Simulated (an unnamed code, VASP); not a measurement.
## Two plane-wave programs on Te2Mo

INCAR

```
PREC     = Accurate       # precision mode
ENCUT    = 520            # plane-wave cutoff, eV
EDIFF    = 1E-7           # SCF threshold, eV
ISMEAR   = 0              # smearing method
SIGMA    = 0.05           # smearing width, eV
LREAL    = F              # projectors in reciprocal space
LASPH    = T              # aspherical terms in the spheres
NELM     = 100            # most SCF steps
ALGO     = Normal         # electronic algorithm
ISIF     = 2              # what is computed and relaxed
LWAVE    = F              # write WAVECAR
LCHARG   = F              # write CHGCAR
LDIPOL   = T            
IDIPOL   = 3            
DIPOL    = 0.5 0.5 0.428
GGA      = PE             # functional
IVDW     = 12             # dispersion correction
NBANDS   = 35             # bands
```

File KPOINTS:

```
regular mesh
0
Gamma
  9 9 1
```

File POSCAR:

```
Te2Mo
1.0
    3.5038818256      0.0000000000      0.0000000000
   -1.7519409128      3.0344506729      0.0000000000
    0.0000000000      0.0000000000     24.7677191314
Te Mo
4 2
Direct
    0.3333333333      0.6666666667      0.1816881069
    0.3333333333      0.6666666667      0.3284056769
    0.8333333333      0.6666666667      0.5274550917
    0.8333333333      0.6666666667      0.6741726617
    0.6666666667      0.3333333333      0.2550468919
    0.5000000000      1.0000000000      0.6008138767
```

Input for the unnamed code:

```yaml
crystal:
  lattice:
    - [3.5038818256, 0.0, 0.0]
    - [-1.7519409128, 3.0344506729, 0.0]
    - [0.0, 0.0, 24.7677191314]
  atoms:
    - { symbol: Te, position: [0.3333333333, 0.6666666667, 0.1816881069] }
    - { symbol: Mo, position: [0.6666666667, 0.3333333333, 0.2550468919] }
    - { symbol: Te, position: [0.3333333333, 0.6666666667, 0.3284056769] }
    - { symbol: Te, position: [0.8333333333, 0.6666666667, 0.5274550917] }
    - { symbol: Mo, position: [0.5, 1.0, 0.6008138767] }
    - { symbol: Te, position: [0.8333333333, 0.6666666667, 0.6741726617] }
basis:
  ecutwfc: 420
kpoints:
  mp_grid: { grid: [9, 9, 1] }
hamiltonian:
  xc: pbe
  pseudopotentials: { kind: paw, paw: { folder: soft_1 } }
  dispersion: d3bj
scf:
  occupations: { method: gaussian, width: 0.05 }
output:
  forces: true
  eigenvalues: true
efield:
  axis: 3
  dipole_correction: true
  ramp_width: 0.04
```

Alike in both runs: task single point; functional PBE; dispersion D3(BJ); k mesh 9 × 9 × 1; occupations gaussian, width 0.05 eV; no spin polarisation.

|  | VASP | unnamed code |
| --- | --- | --- |
| version | VASP 6.6.1 | unnamed code |
| potentials or method | VASP PAW PBE potentials, release 64 (Te, Mo_sv) | scalar-relativistic, plane waves, PAW |
| plane-wave cutoff (eV) | 520 | 420 |
| valence electrons in the cell | 52 | 92 |

VASP gave:

- gap on the k mesh at the Fermi level (eV): 1.18
- least direct gap on the mesh (eV): 1.18
- rms of the force components (eV/Å): 0.032

Q: What did the unnamed code give for the same quantities?

A: gap on the k mesh at the Fermi level (eV): 1.18; least direct gap on the mesh (eV): 1.18; rms of the force components (eV/Å): 0.028.

VASP's potentials hold 52 valence electrons a cell and the unnamed code's 92, so a difference there can come from the potentials and not from the codes.

Neither program's run includes spin-orbit coupling.

Time and hardware:

- unnamed code: 41 s of wall time on 2 threads of an Arm Neoverse N1, started by `dft run input.yaml --threads 2 --pin off --max-ram 6144MiB --backend cpu --events-out ev --progress --plain --runs-dir out`.

Each time is that of a single run on a shared host, so it is rough. A run may also have computed things that aren't shown. The unnamed code was a development build. These times show the scale of the cost.
